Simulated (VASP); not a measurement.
# TiC (P-6m2) in VASP: further runs, part 2 of 2

VASP 6.6.1. The steps go on from the part before.

## 3. Relaxation of cell and atoms, revPBE+D3(BJ)

Input file INCAR:

```
  ALGO = Normal
  EDIFF = 1E-7
  EDIFFG = -0.01
  ENCUT = 600
  GGA = RE
  IBRION = 2
  ISIF = 3
  ISMEAR = -1
  IVDW = 12
  LASPH = T
  LCHARG = F
  LREAL = F
  LWAVE = F
  NELM = 60
  NSW = 60
  PREC = Accurate
  SIGMA = 0.05
```

Input file KPOINTS:

```
k-points
0
Gamma
  10 10 10
```

Input file POSCAR:

```
TiC
1.0
    3.0420900000      0.0000000000      0.0000000000
   -1.5210400000      2.6345200000      0.0000000000
    0.0000000000      0.0000000000      2.6979700000
Ti C
1 1
Direct
    0.0000000000      0.0000000000      0.5000000000
    0.3333300000      0.6666700000      0.0000000000
```

Potentials or basis: VASP PAW PBE potentials, release 64 (Ti_sv, C).

Launch:

```
cat potpaw_PBE.64/Ti_sv/POTCAR potpaw_PBE.64/C/POTCAR > POTCAR
mpirun -np 1 vasp_std > vasp.out
```

OUTCAR:

```text
EDIFF = 1E-7
   EDIFFG = -0.01
   ENCUT = 600
   GGA = RE
   IBRION = 2
   ISIF = 3
   ISMEAR = -1
   IVDW = 12
   LASPH = T
   LREAL = F
   NELM = 60
   NSW = 60
   PREC = Accurate
 IVDW          = 12

 ion  position               nearest neighbor table
   1  0.000  0.000  0.500-   2 2.21   2 2.21   2 2.21   2 2.21   2 2.21   2 2.21
   2  0.333  0.667  0.000-   1 2.21   1 2.21   1 2.21   1 2.21   1 2.21   1 2.21

  LATTYP: Found a hexagonal cell.
 ALAT       =     3.0420900000
 C/A-ratio  =     0.8868804013

  Lattice vectors:

 A1 = (   3.0420900000,   0.0000000000,   0.0000000000)
 A2 = (  -1.5210400000,   2.6345200000,   0.0000000000)
 A3 = (   0.0000000000,   0.0000000000,   2.6979700000)

Analysis of symmetry for initial positions (statically):
=====================================================================
 Subroutine PRICEL returns:
 Original cell was already a primitive cell.

 Routine SETGRP: Setting up the symmetry group for a
 hexagonal supercell.

 Subroutine GETGRP returns: Found  4 space group operations
 (whereof  4 operations were pure point group operations)
 out of a pool of 24 trial point group operations.

The static configuration has the point symmetry C_2v.

Analysis of symmetry for dynamics (positions and initial velocities):
=====================================================================
 Subroutine PRICEL returns:
 Original cell was already a primitive cell.

 Routine SETGRP: Setting up the symmetry group for a
 hexagonal supercell.

 Subroutine GETGRP returns: Found  4 space group operations
 (whereof  4 operations were pure point group operations)
 out of a pool of 24 trial point group operations.

The dynamic configuration has the point symmetry C_2v.

 Subroutine INISYM returns: Found  4 space group operations
 (whereof  4 operations are pure point group operations),
 and found     1 'primitive' translations

----------------------------------------------------------------------------------------

                                     Primitive cell

  volume of cell :      21.6227

  direct lattice vectors                    reciprocal lattice vectors
     3.042090000  0.000000000  0.000000000     0.328721372  0.189787269  0.000000000
    -1.521040000  2.634520000  0.000000000     0.000000000  0.379575786  0.000000000
     0.000000000  0.000000000  2.697970000     0.000000000  0.000000000  0.370649044

  length of vectors
     3.042090000  3.042081247  2.697970000     0.379574694  0.379575786  0.370649044

  position of ions in fractional coordinates (direct lattice)
     0.000000000  0.000000000  0.500000000
     0.333330000  0.666670000  0.000000000

  ion indices of the primitive-cell ions
   primitive index   ion index
                 1           1
                 2           2

----------------------------------------------------------------------------------------

 KPOINTS: k-points

Automatic generation of k-mesh.
 Grid dimensions read from file:
 generate k-points for:   10   10   10

 Generating k-lattice:

  Cartesian coordinates                     Fractional coordinates (reciprocal lattice)
     0.032872137  0.018978727  0.000000000     0.100000000  0.000000000  0.000000000
     0.000000000  0.037957579  0.000000000     0.000000000  0.100000000  0.000000000
     0.000000000  0.000000000  0.037064904     0.000000000  0.000000000  0.100000000

  Length of vectors
     0.037957469  0.037957579  0.037064904

  Shift w.r.t. Gamma in fractional coordinates (k-lattice)
     0.000000000  0.000000000  0.000000000

 Subroutine IBZKPT returns following result:
 ===========================================

 Found    186 irreducible k-points:

 Following reciprocal coordinates:
            Coordinates               Weight
  0.000000  0.000000  0.000000      1.000000
  0.100000  0.000000  0.000000      4.000000
 -0.100000  0.100000  0.000000      2.000000
  0.200000  0.000000  0.000000      4.000000
 -0.200000  0.200000  0.000000      2.000000
  0.300000  0.000000  0.000000      4.000000
[... 16 lines left out ...]
  0.200000  0.200000  0.000000      2.000000
 -0.200000  0.400000  0.000000      4.000000
 [... further k-points ...]
   k-points           NKPTS =    186   k-points in BZ     NKDIM =    186   number of bands    NBANDS=     12
   number of dos      NEDOS =    301   number of ions     NIONS =      2
   total plane-waves  NPLWV =  13824
   dimension x,y,z NGX =    24 NGY =   24 NGZ =   24
   dimension x,y,z NGXF=    48 NGYF=   48 NGZF=   48
   ions per type =               1   1
   NGX,Y,Z   is equivalent  to a cutoff of  13.12, 13.12, 14.79 a.u.
   NGXF,Y,Z  is equivalent  to a cutoff of  26.23, 26.23, 29.58 a.u.
 SYSTEM =  unknown system
   PREC   = accura    normal or accurate (medium, high low for compatibility)
   ISTART =      0    job   : 0-new  1-cont  2-samecut
   ICHARG =      2    charge: 1-file 2-atom 10-const
   ISPIN  =      1    spin polarized calculation?
   LNONCOLLINEAR =      F non collinear calculations
   LSORBIT =      F    spin-orbit coupling
   LASPH  =      T    aspherical Exc in radial PAW
   ENCUT  =  600.0 eV  44.10 Ry    6.64 a.u.   6.08  6.08  5.39*2*pi/ulx,y,z
   NELM   =     60;   NELMIN=  2; NELMDL= -5     # of ELM steps
   EDIFF  = 0.1E-06   stopping-criterion for ELM
   LREAL  =      F    real-space projection
   EDIFFG = -.1E-01   stopping-criterion for IOM
   NSW    =     60    number of steps for IOM
   IBRION =      2    ionic relax: 0-MD 1-quasi-New 2-CG
   NFREE  =      1    steps in history (QN), initial steepest desc. (CG)
   ISIF   =      3    stress and relaxation
   ISYM   =      2    0-nonsym 1-usesym 2-fastsym
   POTIM  = 0.5000    time-step for ionic-motion
   TEBEG  =    0.0;   TEEND  =   0.0 temperature during run
   PSTRESS=    0.0 pullay stress
   NELECT =      16.0000    total number of electrons
   NUPDOWN=      -1.0000    fix difference up-down
   EMIN   =  10.00;   EMAX   =-10.00  energy-range for DOS
   EFERMI =   0.00;   METHOD = LEGACY
   ISMEAR =    -1;   SIGMA  =   0.05  broadening in eV -4-tet -1-fermi 0-gaus
   EFERMI_NEDOS =   21; number of points for ismear=-14 and -15
   IALGO  =     38    algorithm
   IMIX   =      4    mixing-type and parameters
     AMIX     =   0.40;   BMIX     =  1.00
     AMIX_MAG =   1.60;   BMIX_MAG =  1.00
  volume/ion in A,a.u.               =      10.81        72.96
  Fermi-wavevector in a.u.,A,eV,Ry     =   1.480737  2.798187 29.831891  2.192582
  Thomas-Fermi vector in A             =   2.594734
   LORBIT       =      0    0 simple, 1 ext, 2 COOP (PROOUT), +10 PAW based schemes
   GGA     = RE    functional components
   LHFCALC =     F    Hartree Fock is set to
   AEXX    =    0.0000 exact exchange contribution
   IVDW    =    12    specifies the selected vdW correction
   LEPSILON=     F    determine dielectric tensor
   LRPA    =     F    only Hartree local field effects (RPA)
 conjugate gradient relaxation of ions
 non-spin polarized calculation
  energy-cutoff  :      600.00
  volume of cell :       21.62
 maximum number of plane-waves:       734
   NGX = 13   NGY = 13   NGZ = 11

--------------------------------------- Ionic step        1  -------------------------------------------

 number of electron      15.9999999 magnetization

 Free energy of the ion-electron system (eV)
  ---------------------------------------------------
  ext. energy  EPLUGINS =         0.00000000
  ---------------------------------------------------
  free energy    TOTEN  =       -16.63381266 eV

  energy without entropy =      -16.62994603  energy(sigma->0) =      -16.63187935

------------------------ aborting loop because EDIFF is reached ----------------------------------------

 Edisp (eV)   -1.60007

 E8    (eV) :    -1.1077
[... 231 lines left out ...]
--------------------------------------- Ionic step        7  -------------------------------------------

 number of electron      16.0000002 magnetization

 Free energy of the ion-electron system (eV)
  ---------------------------------------------------
  ext. energy  EPLUGINS =         0.00000000
  ---------------------------------------------------
  free energy    TOTEN  =       -16.58603386 eV

  energy without entropy =      -16.58268799  energy(sigma->0) =      -16.58436093

 E-fermi :   9.1669     XC(G=0): -12.4467

 val. band max:        9.1139768974   @ k =   0.5000   0.5000   0.1000
 cond. band min:       9.1762058808   @ k =  -0.2000   0.4000   0.0000
 fundamental gap:      0.0622289834
 Fermi energy:         9.1669470882

 k-point     1 :       0.0000    0.0000    0.0000
  band No.  band energies     occupation
      1     -47.3259      2.00000
      2     -23.4094      2.00000
      3     -23.4093      2.00000
      4     -22.9495      2.00000
      5      -3.0382      2.00000
      6       7.5925      2.00000
      7       7.5926      2.00000
      8       8.1854      2.00000
      9      11.5213      0.00000
     10      12.7171      0.00000
     11      12.7172      0.00000
     12      15.1771      0.00000
[... 331 lines left out ...]
 k-point    24 :      -0.2000    0.4000    0.0000
  band No.  band energies     occupation
      1     -47.2730      2.00000
      2     -23.7520      2.00000
      3     -23.5409      2.00000
      4     -22.9028      2.00000
      5      -1.1677      2.00000
      6       5.1699      2.00000
      7       7.8728      2.00000
      8       9.1762      0.90768
      9       9.4547      0.00631
     10      12.2198      0.00000
     11      12.9234      0.00000
     12      13.5364      0.00000

 [... further k-points ...]

------------------------ aborting loop because EDIFF is reached ----------------------------------------

 Edisp (eV)   -1.67490

 E8    (eV) :    -1.1596
[... 25 lines left out ...]
  FREE ENERGIE OF THE ION-ELECTRON SYSTEM (eV)
  ---------------------------------------------------
  free  energy   TOTEN  =       -18.2609346300 eV

  energy  without entropy=      -18.2575887605  energy(sigma->0) =      -18.25926170

 reached required accuracy - stopping structural energy minimisation
```

Wall time 78 s (1 thread of Intel Xeon 6975P-C (Granite Rapids), shared host); peak memory 0.21 GiB.

What came out:

| Property | Result |
| --- | --- |
| Free energy | -18.2609 eV |
| Relaxed volume | 10.34 Å³/atom |
| Relaxed cell | a = 2.988 Å, b = 2.988 Å, c = 2.675 Å, α = 90.00°, β = 90.00°, γ = 120.00° |
| Space group after relaxing (to 0.05 Å) | P-6m2 (No. 187) |
| Energy gained by relaxing | 13.5 meV/atom |
| Ionic steps | 7 |
| Pressure after relaxing | 0.1 GPa |
| Dispersion energy per atom | -0.837 eV |

Step by step:
| step | energy change (eV) | largest force (eV/Å) | pressure (GPa) | volume (Å³) |
| --- | --- | --- | --- | --- |
| 1 | 0.0000 | 0.0001 | -9.01 | 21.62 |
| 2 | 0.0080 | 0.0000 | 11.93 | 19.78 |
| 3 | -0.0261 | 0.0001 | -0.09 | 20.74 |
| 4 | -0.0261 | 0.0001 | 0.11 | 20.72 |
| 5 | -0.0270 | 0.0000 | 0.12 | 20.69 |
| 6 | -0.0271 | 0.0000 | 0.13 | 20.68 |
| 7 | -0.0271 | 0.0000 | 0.13 | 20.68 |

Final structure:
```xyz
2
Lattice="2.9881 0.0000 0.0000 -1.4941 2.5878 0.0000 0.0000 0.0000 2.6749" Properties=species:S:1:pos:R:3 pbc="T T T"
Ti    2.9881    0.0000    1.3374
C     0.0000    1.7252    0.0000
```

Caveat: the PAW data sets were made with another functional, which shifts forces and pressure a little; pairwise dispersion overbinds metals, which lowers pressure and volume.

## 4. Relaxation of cell and atoms, revPBE+D4

Input file INCAR:

```
SYSTEM = TiC
PREC = Accurate
ENCUT = 600
EDIFF = 1E-6
ISMEAR = -1
SIGMA = 0.05
LREAL = .FALSE.
LASPH = .TRUE.
NELM = 100
ALGO = Normal
ISIF = 3
LWAVE = .FALSE.
LCHARG = .FALSE.
GGA = RE
IVDW = 13
IBRION = 2
NSW = 60
EDIFFG = -0.01
```

Input file KPOINTS:

```
Automatic mesh
0
G
  10 10 10
  0 0 0
```

POSCAR is that of step 3.

Launch:

```
cat potpaw_PBE.64/Ti_sv/POTCAR potpaw_PBE.64/C/POTCAR > POTCAR
mpirun -np 1 vasp_std > vasp.out
```

It took 69 s on 1 thread of Intel Xeon 6975P-C (Granite Rapids), shared host; peak memory 0.19 GiB.

Results (log left out):

- Free energy: -17.5775 eV
- Relaxed volume: 10.55 Å³/atom
- Relaxed cell: a = 3.011 Å, b = 3.011 Å, c = 2.687 Å, α = 90.00°, β = 90.00°, γ = 120.00°
- Space group after relaxing (to 0.05 Å): P-6m2 (No. 187)
- Energy gained by relaxing: 4.0 meV/atom
- Ionic steps: 7
- Pressure after relaxing: 0.1 GPa
- Band gap on the k mesh: zero (filled and empty bands touch)
- Dispersion energy per atom: -0.481 eV

The path:
```
step  energy change (eV)  largest force (eV/Å)  pressure (GPa)  volume (Å³)
   1              0.0000                0.0001           -5.00        21.62
   2              0.0023                0.0000            6.05        20.58
   3             -0.0077                0.0001           -0.04        21.13
   4             -0.0077                0.0001            0.01        21.12
   5             -0.0080                0.0000           -0.02        21.11
   6             -0.0080                0.0001           -0.01        21.10
   7             -0.0081                0.0000            0.08        21.10
```

Final structure:
```
CELL_PARAMETERS angstrom
3.01148 -0.00002 0.00000
-1.50575 2.60800 0.00000
0.00000 0.00000 2.68699
ATOMIC_POSITIONS crystal
Ti 0.00000 0.00000 0.50000
C 0.33333 0.66667 0.00000
```

Levels at points of the mesh, in eV from the Fermi level:
| k point | band 6 | band 7 | band 8 | band 9 | band 10 | band 11 |
| --- | --- | --- | --- | --- | --- | --- |
| (0.00, 0.00, 0.00) | -1.57 | -1.57 | -0.96 | 2.33 | 3.45 | 3.45 |
| (0.50, 0.00, 0.00) | -4.92 | -0.74 | -0.35 | 0.30 | 3.13 | 3.63 |
| (0.50, 0.50, 0.00) | -4.92 | -0.74 | -0.35 | 0.30 | 3.13 | 3.63 |
| (0.00, 0.00, 0.50) | -5.67 | -0.46 | -0.46 | 1.19 | 1.19 | 4.88 |
| (0.50, 0.00, 0.50) | -4.05 | -2.59 | -2.23 | 1.57 | 3.43 | 4.51 |
| (0.50, 0.50, 0.50) | -4.05 | -2.59 | -2.23 | 1.57 | 3.43 | 4.51 |

Caveat: the PAW data sets were made with another functional, which shifts forces and pressure a little; pairwise dispersion overbinds metals, which lowers pressure and volume.

## 5. The runs side by side

| task | level | cell | cutoff (eV) | smearing | gap on the mesh (eV) | pressure (GPa) | relaxed volume (Å³/atom) |
| --- | --- | --- | --- | --- | --- | --- | --- |
| single point | PBE | as given | 520 | gaussian 0.03 eV | none | 0.3 | - |
| relaxation of cell and atoms | revPBE+D3(BJ) | relaxed | 600 | fermi-dirac 0.05 eV | - | 0.1 | 10.34 |
| relaxation of cell and atoms | revPBE+D4 | relaxed | 600 | fermi-dirac 0.05 eV | none | 0.1 | 10.55 |

Alike in all rows: potentials or basis VASP PAW PBE potentials, release 64 (Ti_sv, C); no spin polarisation; k mesh 10 × 10 × 10.

Caveats: the PAW data sets were made with another functional, which shifts forces and pressure a little (some runs); pairwise dispersion overbinds metals, which lowers pressure and volume (some runs).

Absolute energies hang on the potentials; compare differences alone.
